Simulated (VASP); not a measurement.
# InP: single point with LDA

Crystal: InP.

```
In P
1.0
     0.00000    2.91367    2.91367
     2.91367    0.00000    2.91367
     2.91367    2.91367    0.00000
In P
1 1
Direct
  0.00000 0.00000 0.00000
  0.75000 0.75000 0.75000
```

* Program: VASP 6.6.1
* Task: single point
* Functional: LDA
* Potentials or basis: VASP PAW LDA potentials, release 64 (In_d, P)
* Cutoff: 520 eV
* k mesh: 14 × 14 × 14
* Occupations: fermi-dirac, width 0.1 eV
* Spin: no spin polarisation

```yaml
Pressure: 0.0 GPa
Band_gap_on_the_k_mesh: 0.60 eV
```

Levels at points of the mesh, in eV from the valence-band top:
```
           k point  band 7  band 8  band 9  band 10  band 11  band 12
(0.00, 0.00, 0.00)    0.00    0.00    0.00     0.60     3.96     3.96
(0.50, 0.00, 0.00)   -5.92   -1.02   -1.02     1.37     4.71     4.71
(0.50, 0.50, 0.00)   -5.93   -2.42   -2.42     1.57     2.12     9.10
```

It took 57 s on 1 thread of Intel(R) Xeon(R) Platinum 8259CL CPU @ 2.50GHz (Skylake/Cascade Lake), on a shared host, peak memory 0.2 GiB.

Caveat: semilocal functionals underestimate gaps, and a narrow one can read as zero; spin-orbit coupling is left out, which moves the levels of the heavy elements.
